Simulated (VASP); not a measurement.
# SiRu (Pm-3m) in VASP: notebook

Runs on SiRu. Level: PBEsol. Tasks: single point.

Everything below comes from runs of VASP 6.6.1. Logs are shortened: lines on timing, memory, paths and dates and some standing lists are left out, and cuts for length are marked.

### Step 1. The cell of the first run

Symmetry: Pm-3m, No. 221, cubic system. Conventional cell: a = 2.857 Å, b = 2.857 Å, c = 2.857 Å, α = 90.00°, β = 90.00°, γ = 90.00°. Ru (site symmetry m-3m) has 8 Si at 2.47 Å and 6 Ru at 2.86 Å within 3.3 Å. Si (site symmetry m-3m) has 8 Ru at 2.47 Å and 6 Si at 2.86 Å within 3.3 Å.

### Step 2. Single point, PBEsol

Input file INCAR:

```
PREC = Accurate
ENCUT = 500
EDIFF = 1E-6
ISMEAR = -1
SIGMA = 0.02
LREAL = False
LASPH = True
NELM = 120
ALGO = Normal
ISIF = 2
LWAVE = False
LCHARG = False
GGA = PS
NBANDS = 16
GGA_COMPAT = False
```

Input file KPOINTS:

```
Automatic mesh
0
Gamma
  14 14 14
```

Input file POSCAR:

```
SiRu
1.0
    2.8565946303      0.0000000000      0.0000000000
    0.0000000000      2.8565946303      0.0000000000
    0.0000000000      0.0000000000      2.8565946303
Ru Si
1 1
Direct
    0.0000000000      0.0000000000      0.0000000000
    0.5000000000      0.5000000000      0.5000000000
```

Potentials or basis: VASP PAW PBE potentials, release 64 (Ru_pv, Si).

The run is started by

```
cat potpaw_PBE.64/Ru_pv/POTCAR potpaw_PBE.64/Si/POTCAR > POTCAR
mpirun -np 1 vasp_std > vasp.out
```

OUTCAR:

```text
PREC = Accurate
   ENCUT = 500
   EDIFF = 1E-6
   ISMEAR = -1
   LREAL = False
   LASPH = True
   NELM = 120
   ISIF = 2
   GGA = PS

 ion  position               nearest neighbor table
   1  0.000  0.000  0.000-   2 2.47   2 2.47   2 2.47   2 2.47   2 2.47   2 2.47   2 2.47   2 2.47

   2  0.500  0.500  0.500-   1 2.47   1 2.47   1 2.47   1 2.47   1 2.47   1 2.47   1 2.47   1 2.47

  LATTYP: Found a simple cubic cell.
 ALAT       =     2.8565946303

  Lattice vectors:

 A1 = (   2.8565946303,   0.0000000000,   0.0000000000)
 A2 = (   0.0000000000,   2.8565946303,   0.0000000000)
 A3 = (   0.0000000000,   0.0000000000,   2.8565946303)

Analysis of symmetry for initial positions (statically):
=====================================================================
 Subroutine PRICEL returns:
 Original cell was already a primitive cell.

 Routine SETGRP: Setting up the symmetry group for a
 simple cubic supercell.

 Subroutine GETGRP returns: Found 48 space group operations
 (whereof 48 operations were pure point group operations)
 out of a pool of 48 trial point group operations.

The static configuration has the point symmetry O_h .

Analysis of symmetry for dynamics (positions and initial velocities):
=====================================================================
 Subroutine PRICEL returns:
 Original cell was already a primitive cell.

 Routine SETGRP: Setting up the symmetry group for a
 simple cubic supercell.

 Subroutine GETGRP returns: Found 48 space group operations
 (whereof 48 operations were pure point group operations)
 out of a pool of 48 trial point group operations.

The dynamic configuration has the point symmetry O_h .

 Subroutine INISYM returns: Found 48 space group operations
 (whereof 48 operations are pure point group operations),
 and found     1 'primitive' translations

----------------------------------------------------------------------------------------

                                     Primitive cell

  volume of cell :      23.3102

  direct lattice vectors                    reciprocal lattice vectors
     2.856594630  0.000000000  0.000000000     0.350067171  0.000000000  0.000000000
     0.000000000  2.856594630  0.000000000     0.000000000  0.350067171  0.000000000
     0.000000000  0.000000000  2.856594630     0.000000000  0.000000000  0.350067171

  length of vectors
     2.856594630  2.856594630  2.856594630     0.350067171  0.350067171  0.350067171

  position of ions in fractional coordinates (direct lattice)
     0.000000000  0.000000000  0.000000000
     0.500000000  0.500000000  0.500000000

  ion indices of the primitive-cell ions
   primitive index   ion index
                 1           1
                 2           2

----------------------------------------------------------------------------------------

 KPOINTS: Automatic mesh

Automatic generation of k-mesh.
 Grid dimensions read from file:
 generate k-points for:   14   14   14

 Generating k-lattice:

  Cartesian coordinates                     Fractional coordinates (reciprocal lattice)
     0.025004798  0.000000000  0.000000000     0.071428571  0.000000000  0.000000000
     0.000000000  0.025004798  0.000000000     0.000000000  0.071428571  0.000000000
     0.000000000  0.000000000  0.025004798     0.000000000  0.000000000  0.071428571

  Length of vectors
     0.025004798  0.025004798  0.025004798

  Shift w.r.t. Gamma in fractional coordinates (k-lattice)
     0.000000000  0.000000000  0.000000000

 Subroutine IBZKPT returns following result:
 ===========================================

 Found    120 irreducible k-points:

 Following reciprocal coordinates:
            Coordinates               Weight
  0.000000  0.000000  0.000000      1.000000
  0.071429  0.000000  0.000000      6.000000
  0.142857  0.000000  0.000000      6.000000
  0.214286  0.000000  0.000000      6.000000
  0.285714  0.000000  0.000000      6.000000
  0.357143  0.000000  0.000000      6.000000
[... 16 lines left out ...]
  0.285714  0.214286  0.000000     24.000000
  0.357143  0.214286  0.000000     24.000000
 [... further k-points ...]
   k-points           NKPTS =    120   k-points in BZ     NKDIM =    120   number of bands    NBANDS=     16
   number of dos      NEDOS =    301   number of ions     NIONS =      2
   total plane-waves  NPLWV =  13824
   dimension x,y,z NGX =    24 NGY =   24 NGZ =   24
   dimension x,y,z NGXF=    48 NGYF=   48 NGZF=   48
   ions per type =               1   1
   NGX,Y,Z   is equivalent  to a cutoff of  13.97, 13.97, 13.97 a.u.
   NGXF,Y,Z  is equivalent  to a cutoff of  27.93, 27.93, 27.93 a.u.
 SYSTEM =  unknown system
   PREC   = accura    normal or accurate (medium, high low for compatibility)
   ISTART =      0    job   : 0-new  1-cont  2-samecut
   ICHARG =      2    charge: 1-file 2-atom 10-const
   ISPIN  =      1    spin polarized calculation?
   LNONCOLLINEAR =      F non collinear calculations
   LSORBIT =      F    spin-orbit coupling
   LASPH  =      T    aspherical Exc in radial PAW
   ENCUT  =  500.0 eV  36.75 Ry    6.06 a.u.   5.21  5.21  5.21*2*pi/ulx,y,z
   NELM   =    120;   NELMIN=  2; NELMDL= -5     # of ELM steps
   EDIFF  = 0.1E-05   stopping-criterion for ELM
   LREAL  =      F    real-space projection
[... 7 lines left out ...]
   TEBEG  =    0.0;   TEEND  =   0.0 temperature during run
   PSTRESS=    0.0 pullay stress
   NELECT =      18.0000    total number of electrons
   NUPDOWN=      -1.0000    fix difference up-down
   EMIN   =  10.00;   EMAX   =-10.00  energy-range for DOS
   EFERMI =   0.00;   METHOD = LEGACY
   ISMEAR =    -1;   SIGMA  =   0.02  broadening in eV -4-tet -1-fermi 0-gaus
   EFERMI_NEDOS =   21; number of points for ismear=-14 and -15
   IALGO  =     38    algorithm
   IMIX   =      4    mixing-type and parameters
     AMIX     =   0.40;   BMIX     =  1.00
     AMIX_MAG =   1.60;   BMIX_MAG =  1.00
  volume/ion in A,a.u.               =      11.66        78.65
  Fermi-wavevector in a.u.,A,eV,Ry     =   1.501932  2.838241 30.692035  2.255801
  Thomas-Fermi vector in A             =   2.613239
   LORBIT       =      0    0 simple, 1 ext, 2 COOP (PROOUT), +10 PAW based schemes
   GGA     = PS    functional components
   LHFCALC =     F    Hartree Fock is set to
   AEXX    =    0.0000 exact exchange contribution
   IVDW    =     0    specifies the selected vdW correction
   LEPSILON=     F    determine dielectric tensor
   LRPA    =     F    only Hartree local field effects (RPA)
 non-spin polarized calculation
  energy-cutoff  :      500.00
  volume of cell :       23.31
 maximum number of plane-waves:       624
 NGX is ok and might be reduce to    24
   NGX = 11   NGY = 11   NGZ = 11

 number of electron      18.0000003 magnetization

 Free energy of the ion-electron system (eV)
  ---------------------------------------------------
  ext. energy  EPLUGINS =         0.00000000
  ---------------------------------------------------
  free energy    TOTEN  =       -17.27826827 eV

  energy without entropy =      -17.27788553  energy(sigma->0) =      -17.27807690

 E-fermi :  14.5787     XC(G=0): -13.6849

 val. band max:       14.4982773109   @ k =   0.5000   0.4286   0.3571
 cond. band min:      14.5834530103   @ k =   0.5000   0.3571   0.2857
 fundamental gap:      0.0851756994
 Fermi energy:        14.5787074740

 k-point     1 :       0.0000    0.0000    0.0000
  band No.  band energies     occupation
      1     -28.4553      2.00000
      2     -28.4553      2.00000
      3     -28.4553      2.00000
      4       0.6864      2.00000
      5       8.7804      2.00000
      6       8.7804      2.00000
[... 8 lines left out ...]
     15      25.2602      0.00000
     16      27.0660      0.00000

 k-point     2 :       0.0714    0.0000    0.0000
  band No.  band energies     occupation
      1     -28.4734      2.00000
      2     -28.4537      2.00000
      3     -28.4537      2.00000
      4       0.7933      2.00000
      5       8.7987      2.00000
      6       8.8254      2.00000
[... 8 lines left out ...]
     15      25.2619      0.00000
     16      27.3957      0.00000

 k-point     3 :       0.1429    0.0000    0.0000
  band No.  band energies     occupation
      1     -28.5239      2.00000
      2     -28.4492      2.00000
      3     -28.4492      2.00000
      4       1.1087      2.00000
      5       8.8012      2.00000
      6       8.9551      2.00000
[... 8 lines left out ...]
     15      25.2686      0.00000
     16      28.4801      0.00000

 k-point     4 :       0.2143    0.0000    0.0000
  band No.  band energies     occupation
      1     -28.5964      2.00000
      2     -28.4427      2.00000
      3     -28.4427      2.00000
      4       1.6185      2.00000
      5       8.6390      2.00000
      6       9.1535      2.00000
[... 8 lines left out ...]
     15      25.3483      0.00000
     16      29.8940      0.00000

 k-point     5 :       0.2857    0.0000    0.0000
  band No.  band energies     occupation
      1     -28.6760      2.00000
      2     -28.4355      2.00000
      3     -28.4355      2.00000
      4       2.3012      2.00000
      5       8.1515      2.00000
      6       9.3914      2.00000
[... 8 lines left out ...]
     15      25.5227      0.00000
     16      28.3321      0.00000

 k-point     6 :       0.3571    0.0000    0.0000
  band No.  band energies     occupation
      1     -28.7470      2.00000
      2     -28.4290      2.00000
      3     -28.4290      2.00000
      4       3.1285      2.00000
      5       7.3353      2.00000
      6       9.6252      2.00000
[... 8 lines left out ...]
     15      25.5655      0.00000
     16      26.8200      0.00000
[... 267 lines left out ...]
 k-point    21 :       0.5000    0.1429    0.0000
  band No.  band energies     occupation
      1     -28.8034      2.00000
      2     -28.4878      2.00000
      3     -28.4169      2.00000
      4       4.7306      2.00000
      5       6.0770      2.00000
      6      10.1123      2.00000
[... 8 lines left out ...]
     15      25.1727      0.00000
     16      25.2673      0.00000

 k-point    22 :       0.2143    0.2143    0.0000
  band No.  band energies     occupation
      1     -28.5861      2.00000
      2     -28.5757      2.00000
      3     -28.4302      2.00000
      4       2.4401      2.00000
      5       8.8275      2.00000
      6       9.2352      2.00000
[... 8 lines left out ...]
     15      27.2397      0.00000
     16      27.3931      0.00000

 k-point    23 :       0.2857    0.2143    0.0000
  band No.  band energies     occupation
      1     -28.6592      2.00000
      2     -28.5717      2.00000
      3     -28.4230      2.00000
      4       3.0206      2.00000
      5       8.3755      2.00000
      6       9.4506      2.00000
[... 8 lines left out ...]
     15      26.1161      0.00000
     16      27.6367      0.00000

 k-point    24 :       0.3571    0.2143    0.0000
  band No.  band energies     occupation
      1     -28.7285      2.00000
      2     -28.5638      2.00000
      3     -28.4165      2.00000
      4       3.6884      2.00000
      5       7.6828      2.00000
      6       9.7324      2.00000
[... 8 lines left out ...]
     15      25.2692      0.00000
     16      26.9708      0.00000

 [... further k-points ...]

------------------------ aborting loop because EDIFF is reached ----------------------------------------

  FORCE on cell =-STRESS in cart. coord.  units (eV):
  Direction    XX          YY          ZZ          XY          YZ          ZX
  --------------------------------------------------------------------------------------
  -------------------------------------------------------------------------------------
  Total        2.5707342      2.5707342      2.5707342      0.0000000      0.0000000      0.0000000
  in kB      176.6940473    176.6940473    176.6940473      0.0000000      0.0000000      0.0000000
  external PRESSURE =     176.6940473 kB  Pullay stress =       0.0000000 kB

 VOLUME and BASIS-vectors are now :
 -----------------------------------------------------------------------------
  energy-cutoff  :      500.00
  volume of cell :       23.31
      direct lattice vectors                 reciprocal lattice vectors
     2.856594630  0.000000000  0.000000000     0.350067171  0.000000000  0.000000000
     0.000000000  2.856594630  0.000000000     0.000000000  0.350067171  0.000000000
     0.000000000  0.000000000  2.856594630     0.000000000  0.000000000  0.350067171

 POSITION                                       TOTAL-FORCE (eV/Angst)
 -----------------------------------------------------------------------------------
      0.00000      0.00000      0.00000         0.000000      0.000000      0.000000
      1.42830      1.42830      1.42830         0.000000      0.000000      0.000000
 -----------------------------------------------------------------------------------
    total drift:                                0.000000      0.000000      0.000000

  FREE ENERGIE OF THE ION-ELECTRON SYSTEM (eV)
  ---------------------------------------------------
  free  energy   TOTEN  =       -17.2782682721 eV

  energy  without entropy=      -17.2778855268  energy(sigma->0) =      -17.27807690
```

Wall time 12 s (1 thread of Intel Xeon 6975P-C (Granite Rapids), shared host); peak memory 0.17 GiB.

What came out:

```yaml
Free_energy: -17.2783 eV
Pressure: 17.7 GPa
Band_gap_on_the_k_mesh: zero (bands 9 and 10 overlap by 1.01 eV)
```

Caveat: the cell stands under pressure; the PAW data sets were made with another functional, which shifts forces and pressure a little.

(Continued in part 2 of 3.)
